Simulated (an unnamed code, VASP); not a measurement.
# Two plane-wave programs on BaTiO3

The input INCAR:

```
PREC     = Accurate       # precision mode
ENCUT    = 520            # plane-wave cutoff, eV
EDIFF    = 1E-7           # SCF threshold, eV
ISMEAR   = 0              # smearing method
SIGMA    = 0.05           # smearing width, eV
LREAL    = Auto         
LASPH    = T              # aspherical terms in the spheres
NELM     = 150            # most SCF steps
ALGO     = Normal         # electronic algorithm
ISIF     = 2              # what is computed and relaxed
LWAVE    = F              # write WAVECAR
LCHARG   = F              # write CHGCAR
LMAXMIX  = 4              # l up to which the mixer works
LDAU     = T              # DFT+U
LDAUTYPE = 2            
LDAUL    = -1 2 -1        # shell
LDAUU    = 0 4 0          # U, eV
LDAUJ    = 0 0 0        
LDAUPRINT= 1            
GGA      = PE             # functional
NBANDS   = 73             # bands
```

KPOINTS

```
regular mesh
0
Gamma
  7 7 3
```

File POSCAR:

```
BaTiO3
1.0
    0.0000000000     -4.0288719406      0.0000000000
    0.0000000000      0.0000000000     -4.0288719406
   14.0866158219      0.0000000000      0.0000000000
Ba Ti O
3 3 9
Direct
    0.5000000000      0.5000000000      0.0714874711
    0.5000000000      0.5000000000      0.3574945570
    0.5000000000      0.5000000000      0.6435016428
    0.0000000000      1.0000000000      0.7865051857
    0.0000000000      1.0000000000      0.2144910140
    0.0000000000      1.0000000000      0.5004980999
    1.0000000000      0.0000000000      0.0714874711
    1.0000000000      0.0000000000      0.3574945570
    1.0000000000      0.0000000000      0.6435016428
    0.5000000000      0.0000000000      0.2144910140
    0.5000000000      0.0000000000      0.5004980999
    0.5000000000      0.0000000000      0.7865051857
    0.0000000000      0.5000000000      0.2144910140
    0.0000000000      0.5000000000      0.5004980999
    0.0000000000      0.5000000000      0.7865051857
```

Input for the unnamed code:

```yaml
crystal:
  lattice:
    - [0.0, -4.0288719392, 0.0]
    - [0.0, 0.0, -4.0288719392]
    - [14.0866158175, 0.0, 0.0]
  atoms:
    - { symbol: Ba, position: [0.5, 0.5, 0.0714874711] }
    - { symbol: Ba, position: [0.5, 0.5, 0.3574945569] }
    - { symbol: Ba, position: [0.5, 0.5, 0.6435016428] }
    - { symbol: Ti, position: [1.0, 1.0, 0.7865051857] }
    - { symbol: Ti, position: [1.0, 1.0, 0.214491014] }
    - { symbol: Ti, position: [1.0, 1.0, 0.5004980998] }
    - { symbol: O, position: [1.0, 0.0, 0.0714874711] }
    - { symbol: O, position: [1.0, 0.0, 0.3574945569] }
    - { symbol: O, position: [1.0, 0.0, 0.6435016428] }
    - { symbol: O, position: [0.5, 1.0, 0.214491014] }
    - { symbol: O, position: [0.5, 1.0, 0.5004980998] }
    - { symbol: O, position: [0.5, 1.0, 0.7865051857] }
    - { symbol: O, position: [0.0, 0.5, 0.214491014] }
    - { symbol: O, position: [0.0, 0.5, 0.5004980998] }
    - { symbol: O, position: [0.0, 0.5, 0.7865051857] }
basis:
  ecutwfc: 420
kpoints:
  mp_grid: { grid: [7, 7, 3] }
hamiltonian:
  xc: pbe
  hubbard: { sites: [{ species: Ti, l: d, u_eff: 4.0 }] }
scf:
  occupations: { method: gaussian, width: 0.05 }
output:
  forces: true
  stress: true
  eigenvalues: true
  write_density: true
  write_potential: true
  elf: true
  volumetric_format: npy
```

Alike in both runs: task single point; functional PBE; k mesh 7 × 7 × 3; occupations gaussian, width 0.05 eV; no spin polarisation; Hubbard terms Ti d U = 4.0 eV.

```csv
,VASP,unnamed code
version,VASP 6.6.1,unnamed code
potentials or method,"VASP PAW PBE potentials, release 64 (Ba_sv, Ti_sv, O)","scalar-relativistic, plane waves, PAW"
plane-wave cutoff (eV),520,420
valence electrons in the cell,120,120
```

VASP gave:

- gap on the k mesh at the Fermi level (eV): 1.72
- least direct gap on the mesh (eV): 1.94
- pressure (GPa): -1.3
- traceless stress, the component that is largest in VASP (GPa): 0.08
- rms of the force components (eV/Å): 0.535

Question: Which values does the unnamed code return?

Answer: gap on the k mesh at the Fermi level (eV): 1.68; least direct gap on the mesh (eV): 1.88; pressure (GPa): -4.0; traceless stress, the component that is largest in VASP (GPa): 0.37; rms of the force components (eV/Å): 0.556.

The programs project onto different local orbitals, so the same U acts differently, and such runs can settle in different states. Atom by atom the forces differ by 0.057 eV/Å (rms over components).

Neither program's run includes spin-orbit coupling.

How long it took:

- unnamed code: 45 s of wall time on 2 threads of an Arm Neoverse V1, started by `dft run input.yaml --threads 2 --pin off --max-ram 5120MiB --backend cpu --events-out ev --progress --plain --runs-dir out`.

Each run was timed once on a host shared with other jobs, which can slow it. A run may also have computed things that aren't shown. The unnamed code was a development build.
